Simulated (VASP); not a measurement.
# HfSiO4 in VASP: single point with PBE

Aim: the single point of HfSiO4 with PBE.

Everything below comes from runs of VASP 6.6.1. Logs are shortened: lines on timing, memory, paths and dates and some standing lists are left out, and cuts for length are marked.

## Step 1: The cell of the first run

The typed cell holds 12 atoms: a = 5.519 Å, b = 5.435 Å, c = 5.804 Å, α = 108.81°, β = 108.32°, γ = 111.15°.

## Step 2: Single point, PBE

The input, INCAR:

```
SYSTEM = HfSiO4
PREC = Accurate
ENCUT = 520
EDIFF = 1E-6
ISMEAR = 0
SIGMA = 0.05
LREAL = .FALSE.
LASPH = .TRUE.
NELM = 80
ALGO = Normal
ISIF = 2
LWAVE = .FALSE.
LCHARG = .FALSE.
GGA = PE
NBANDS = 50
```

The input, KPOINTS:

```
Automatic mesh
0
G
  6 6 6
  0 0 0
```

The input, POSCAR:

```
HfSiO4
1.0
   -3.2290899203      3.1943379072      3.1343548597
    3.1165546928     -3.2373538102      3.0575414862
    3.4279057568      3.4361696467     -3.1818840417
Hf Si O
2 2 8
Direct
    0.7505402264      0.2511360323      0.5000316358
   -0.0005532201     -0.0011435738     -0.0000196300
    0.2502276947      0.7546444662      0.5016503078
    0.4997839467      0.4953624576     -0.0016359166
    0.1357606197      0.3197470063      0.8124599503
    0.0680852914      0.7545283519      0.6809820115
    0.5031288824      0.3156328703      0.1797756290
    0.0694808495      0.3846741428      0.3119049294
    0.6142603950      0.9301906268      0.6874526898
    0.6804551805      0.8653367409      0.1880217865
    0.2468391725      0.9344250257      0.3202846376
    0.6819909612      0.4954658531      0.8190919688
```

Potentials or basis: VASP PAW PBE potentials, release 64 (Hf_pv, Si, O).

The run is started by

```bash
$ cat potpaw_PBE.64/Hf_pv/POTCAR potpaw_PBE.64/Si/POTCAR potpaw_PBE.64/O/POTCAR > POTCAR
$ mpirun -np 1 vasp_std > vasp.out
```

OUTCAR:

```text
SYSTEM = HfSiO4
   PREC = Accurate
   ENCUT = 520
   EDIFF = 1E-6
   ISMEAR = 0
   LREAL = .FALSE.
   LASPH = .TRUE.
   NELM = 80
   ISIF = 2
   GGA = PE

 ion  position               nearest neighbor table
   1  0.751  0.251  0.500-  10 2.09   5 2.12  12 2.13   7 2.15   6 2.28  11 2.31   9 2.36   8 2.37
                             3 3.09   3 3.10   2 3.56   2 3.64   2 3.67   2 3.69
   2  0.999  0.999  1.000-   8 2.09   9 2.12   6 2.13  11 2.15  12 2.28   7 2.31   5 2.36  10 2.37
                             4 3.09   4 3.10   1 3.56   1 3.64   1 3.67   1 3.69
   3  0.250  0.755  0.502-   8 1.64   9 1.64  11 1.65   6 1.66   1 3.09   1 3.10
   4  0.500  0.495  0.998-  10 1.64   5 1.64   7 1.65  12 1.66   2 3.09   2 3.10
   5  0.136  0.320  0.812-   4 1.64   1 2.12   2 2.36
   6  0.068  0.755  0.681-   3 1.66   2 2.13   1 2.28
   7  0.503  0.316  0.180-   4 1.65   1 2.15   2 2.31
   8  0.069  0.385  0.312-   3 1.64   2 2.09   1 2.37
   9  0.614  0.930  0.687-   3 1.64   2 2.12   1 2.36
  10  0.680  0.865  0.188-   4 1.64   1 2.09   2 2.37
  11  0.247  0.934  0.320-   3 1.65   2 2.15   1 2.31
  12  0.682  0.495  0.819-   4 1.66   1 2.13   2 2.28

  LATTYP: Found a triclinic cell.
 ALAT       =     6.6336579036
 B/A-ratio  =     1.3620648941
 C/A-ratio  =     0.8748771265
 COS(alpha) =     0.0019775686
 COS(beta)  =     0.6134210983
 COS(gamma) =     0.6903792840

  Lattice vectors:

 A1 = (  -0.1988158365,  -6.6305075539,   0.0475291820)
 A2 = (   6.3456446131,  -6.4316917174,  -0.0768133735)
 A3 = (  -3.4279057568,  -3.4361696467,   3.1818840417)

Analysis of symmetry for initial positions (statically):
=====================================================================
 Subroutine PRICEL returns:
 Original cell was already a primitive cell.

 Routine SETGRP: Setting up the symmetry group for a
 triclinic supercell.

 Subroutine GETGRP returns: Found  1 space group operations
 (whereof  1 operations were pure point group operations)
 out of a pool of  2 trial point group operations.

The static configuration has the point symmetry C_1 .

Analysis of symmetry for dynamics (positions and initial velocities):
=====================================================================
 Subroutine PRICEL returns:
 Original cell was already a primitive cell.

 Routine SETGRP: Setting up the symmetry group for a
 triclinic supercell.

 Subroutine GETGRP returns: Found  1 space group operations
 (whereof  1 operations were pure point group operations)
 out of a pool of  2 trial point group operations.

The dynamic configuration has the point symmetry C_1 .

 Subroutine INISYM returns: Found  1 space group operations
 (whereof  1 operations are pure point group operations),
 and found     1 'primitive' translations

----------------------------------------------------------------------------------------

                                     Primitive cell

  volume of cell :     134.1684

  direct lattice vectors                    reciprocal lattice vectors
    -3.229089920  3.194337907  3.134354860    -0.001530516  0.152028964  0.162529760
     3.116554693 -3.237353810  3.057541486     0.156029223 -0.003500701  0.164312860
     3.427905757  3.436169647 -3.181884042     0.148424215  0.146394142  0.003714569

  length of vectors
     5.518604603  5.435249101  5.803635565     0.222555771  0.226618819  0.208506092

  position of ions in fractional coordinates (direct lattice)
     0.750540226  0.251136032  0.500031636
     0.999446780  0.998856426  0.999980370
     0.250227695  0.754644466  0.501650308
     0.499783947  0.495362458  0.998364083
     0.135760620  0.319747006  0.812459950
     0.068085291  0.754528352  0.680982011
     0.503128882  0.315632870  0.179775629
     0.069480850  0.384674143  0.311904929
     0.614260395  0.930190627  0.687452690
     0.680455180  0.865336741  0.188021787
     0.246839173  0.934425026  0.320284638
     0.681990961  0.495465853  0.819091969

  ion indices of the primitive-cell ions
   primitive index   ion index
                 1           1
                 2           2
                 3           3
                 4           4
                 5           5
                 6           6
                 7           7
                 8           8
                 9           9
                10          10
                11          11
                12          12

----------------------------------------------------------------------------------------

 KPOINTS: Automatic mesh

Automatic generation of k-mesh.
 Grid dimensions read from file:
 generate k-points for:    6    6    6

 Generating k-lattice:

  Cartesian coordinates                     Fractional coordinates (reciprocal lattice)
    -0.000255086  0.025338161  0.027088293     0.166666667 -0.000000000  0.000000000
     0.026004870 -0.000583450  0.027385477    -0.000000000  0.166666667  0.000000000
     0.024737369  0.024399024  0.000619095    -0.000000000  0.000000000  0.166666667

  Length of vectors
     0.037092629  0.037769803  0.034751015

  Shift w.r.t. Gamma in fractional coordinates (k-lattice)
     0.000000000  0.000000000  0.000000000

 Subroutine IBZKPT returns following result:
 ===========================================

 Found    112 irreducible k-points:

 Following reciprocal coordinates:
            Coordinates               Weight
  0.000000  0.000000  0.000000      1.000000
  0.166667  0.000000 -0.000000      2.000000
  0.333333  0.000000 -0.000000      2.000000
  0.500000 -0.000000  0.000000      1.000000
  0.000000  0.166667  0.000000      2.000000
  0.166667  0.166667  0.000000      2.000000
[... 16 lines left out ...]
  0.333333  0.000000  0.166667      2.000000
  0.500000  0.000000  0.166667      2.000000
 [... further k-points ...]
   k-points           NKPTS =    112   k-points in BZ     NKDIM =    112   number of bands    NBANDS=     50
   number of dos      NEDOS =    301   number of ions     NIONS =     12
   total plane-waves  NPLWV =  80640
   dimension x,y,z NGX =    42 NGY =   40 NGZ =   48
   dimension x,y,z NGXF=    84 NGYF=   80 NGZF=   96
   ions per type =               2   2   8
   NGX,Y,Z   is equivalent  to a cutoff of  12.65, 12.23, 13.75 a.u.
   NGXF,Y,Z  is equivalent  to a cutoff of  25.30, 24.47, 27.50 a.u.
 SYSTEM =  HfSiO4
   PREC   = accura    normal or accurate (medium, high low for compatibility)
   ISTART =      0    job   : 0-new  1-cont  2-samecut
   ICHARG =      2    charge: 1-file 2-atom 10-const
   ISPIN  =      1    spin polarized calculation?
   LNONCOLLINEAR =      F non collinear calculations
   LSORBIT =      F    spin-orbit coupling
   LASPH  =      T    aspherical Exc in radial PAW
   ENCUT  =  520.0 eV  38.22 Ry    6.18 a.u.  10.26 10.11 10.79*2*pi/ulx,y,z
   NELM   =     80;   NELMIN=  2; NELMDL= -5     # of ELM steps
   EDIFF  = 0.1E-05   stopping-criterion for ELM
   LREAL  =      F    real-space projection
   EDIFFG = 0.1E-04   stopping-criterion for IOM
   NSW    =      0    number of steps for IOM
   IBRION =     -1    ionic relax: 0-MD 1-quasi-New 2-CG
   NFREE  =      0    steps in history (QN), initial steepest desc. (CG)
   ISIF   =      2    stress and relaxation
   ISYM   =      2    0-nonsym 1-usesym 2-fastsym
   POTIM  = 0.5000    time-step for ionic-motion
   TEBEG  =    0.0;   TEEND  =   0.0 temperature during run
   PSTRESS=    0.0 pullay stress
   NELECT =      76.0000    total number of electrons
   NUPDOWN=      -1.0000    fix difference up-down
   EMIN   =  10.00;   EMAX   =-10.00  energy-range for DOS
   EFERMI =   0.00;   METHOD = LEGACY
   ISMEAR =     0;   SIGMA  =   0.05  broadening in eV -4-tet -1-fermi 0-gaus
   EFERMI_NEDOS =   21; number of points for ismear=-14 and -15
   IALGO  =     38    algorithm
   IMIX   =      4    mixing-type and parameters
     AMIX     =   0.40;   BMIX     =  1.00
     AMIX_MAG =   1.60;   BMIX_MAG =  1.00
  volume/ion in A,a.u.               =      11.18        75.45
  Fermi-wavevector in a.u.,A,eV,Ry     =   1.354553  2.559734 24.964154  1.834814
  Thomas-Fermi vector in A             =   2.481715
   LORBIT       =      0    0 simple, 1 ext, 2 COOP (PROOUT), +10 PAW based schemes
   GGA     = PE    functional components
   LHFCALC =     F    Hartree Fock is set to
   AEXX    =    0.0000 exact exchange contribution
   IVDW    =     0    specifies the selected vdW correction
   LEPSILON=     F    determine dielectric tensor
   LRPA    =     F    only Hartree local field effects (RPA)
 non-spin polarized calculation
 Gauss-broadening in eV      SIGMA  =   0.05
  energy-cutoff  :      520.00
  volume of cell :      134.17
 maximum number of plane-waves:      3634
 NGX is ok and might be reduce to    42
   NGX = 21   NGY = 21   NGZ = 21

 number of electron      76.0000003 magnetization

 Free energy of the ion-electron system (eV)
  ---------------------------------------------------
  ext. energy  EPLUGINS =         0.00000000
  ---------------------------------------------------
  free energy    TOTEN  =      -108.37148030 eV

  energy without entropy =     -108.37148030  energy(sigma->0) =     -108.37148030

 E-fermi :   3.2775     XC(G=0): -10.9078

 val. band max:        3.0525332294   @ k =   0.0000   0.0000   0.0000
 cond. band min:       8.0739856281   @ k =   0.5000   0.5000  -0.0000
 fundamental gap:      5.0214523987
 Fermi energy:         3.2775189099

 k-point     1 :       0.0000    0.0000    0.0000
  band No.  band energies     occupation
      1     -26.5577      2.00000
      2     -26.5194      2.00000
      3     -26.4632      2.00000
      4     -26.4546      2.00000
      5     -26.4161      2.00000
      6     -26.3740      2.00000
[... 42 lines left out ...]
     49      11.8290      0.00000
     50      12.5028      0.00000

 k-point     2 :       0.1667    0.0000   -0.0000
  band No.  band energies     occupation
      1     -26.5589      2.00000
      2     -26.5192      2.00000
      3     -26.4628      2.00000
      4     -26.4557      2.00000
      5     -26.4136      2.00000
      6     -26.3766      2.00000
[... 42 lines left out ...]
     49      11.7389      0.00000
     50      12.4865      0.00000

 k-point     3 :       0.3333    0.0000   -0.0000
  band No.  band energies     occupation
      1     -26.5611      2.00000
      2     -26.5160      2.00000
      3     -26.4806      2.00000
      4     -26.4388      2.00000
      5     -26.4101      2.00000
      6     -26.3837      2.00000
[... 42 lines left out ...]
     49      11.6563      0.00000
     50      12.3295      0.00000

 k-point     4 :       0.5000   -0.0000    0.0000
  band No.  band energies     occupation
      1     -26.5623      2.00000
      2     -26.5103      2.00000
      3     -26.4932      2.00000
      4     -26.4270      2.00000
      5     -26.4101      2.00000
      6     -26.3891      2.00000
[... 999 lines left out ...]
 k-point    23 :       0.3333    0.0000    0.1667
  band No.  band energies     occupation
      1     -26.5600      2.00000
      2     -26.5099      2.00000
      3     -26.4900      2.00000
      4     -26.4236      2.00000
      5     -26.4174      2.00000
      6     -26.3906      2.00000
[... 42 lines left out ...]
     49      11.8131      0.00000
     50      12.3083      0.00000

 k-point    24 :       0.5000    0.0000    0.1667
  band No.  band energies     occupation
      1     -26.5582      2.00000
      2     -26.5214      2.00000
      3     -26.4767      2.00000
      4     -26.4369      2.00000
      5     -26.4194      2.00000
      6     -26.3792      2.00000
[... 42 lines left out ...]
     49      11.7632      0.00000
     50      12.1883      0.00000

 [... further k-points ...]

------------------------ aborting loop because EDIFF is reached ----------------------------------------

  FORCE on cell =-STRESS in cart. coord.  units (eV):
  Direction    XX          YY          ZZ          XY          YZ          ZX
  --------------------------------------------------------------------------------------
  -------------------------------------------------------------------------------------
  Total        0.4562195     -3.2278573     -8.9764306     -2.5405005      1.0409136      3.2435673
  in kB        5.4479643    -38.5455939   -107.1924228    -30.3374935     12.4301138     38.7331952
  external PRESSURE =     -46.7633508 kB  Pullay stress =       0.0000000 kB

 VOLUME and BASIS-vectors are now :
 -----------------------------------------------------------------------------
  energy-cutoff  :      520.00
  volume of cell :      134.17
      direct lattice vectors                 reciprocal lattice vectors
    -3.229089920  3.194337907  3.134354860    -0.001530516  0.152028964  0.162529760
     3.116554693 -3.237353810  3.057541486     0.156029223 -0.003500701  0.164312860
     3.427905757  3.436169647 -3.181884042     0.148424215  0.146394142  0.003714569

 POSITION                                       TOTAL-FORCE (eV/Angst)
 -----------------------------------------------------------------------------------
      0.07318      3.30266      1.52928        -0.008021      0.002967      0.001149
      3.31353      3.39502      3.00484         0.007510     -0.002549      0.000721
      3.26349      0.08002      1.49547         0.002106     -0.002460     -0.004381
      3.35227      3.42336     -0.09559        -0.002709      0.001172      0.003196
      3.34316      2.19028     -1.18199         0.000433     -0.142512     -0.117099
      4.46602      0.11478      0.35360         0.126783      0.008515     -0.139756
     -0.02471      1.20309      1.97002         0.012178      0.129349     -0.125810
      2.04368      0.04838      0.40149        -0.152006     -0.004407     -0.113889
      3.27201      1.31300      2.58201         0.000683      0.142083      0.116044
      1.14414      0.01828      4.18033         0.152401      0.004927      0.113629
      3.21303     -1.13602      2.61162        -0.012784     -0.127919      0.126460
      2.14971      3.38905      1.04625        -0.126573     -0.009166      0.139735
 -----------------------------------------------------------------------------------
    total drift:                               -0.000010      0.000023      0.000004

  FREE ENERGIE OF THE ION-ELECTRON SYSTEM (eV)
  ---------------------------------------------------
  free  energy   TOTEN  =      -108.3714802990 eV

  energy  without entropy=     -108.3714802990  energy(sigma->0) =     -108.37148030
```

Run time: 15 min. Hardware: 1 thread of Intel Xeon Platinum 8488C (Sapphire Rapids), shared host; peak memory 0.67 GiB.

Results:

| Property | Result |
| --- | --- |
| Free energy | -108.3715 eV |
| Pressure | -4.7 GPa |
| Largest force | 0.190 eV/Å |
| Band gap on the k mesh | 5.02 eV (least direct gap 5.41 eV) |

Forces on the atoms (eV/Å):
```
Hf  -0.008  0.003  0.001
Hf   0.008 -0.003  0.001
Si   0.002 -0.002 -0.004
Si  -0.003  0.001  0.003
O    0.000 -0.143 -0.117
O    0.127  0.009 -0.140
O    0.012  0.129 -0.126
O   -0.152 -0.004 -0.114
O    0.001  0.142  0.116
O    0.152  0.005  0.114
O   -0.013 -0.128  0.126
O   -0.127 -0.009  0.140
```

Caveat: the stress differs along the axes, from -11 to 1 GPa; spin-orbit coupling is left out, which moves the levels of the heavy elements. A k mesh can miss the band edges.
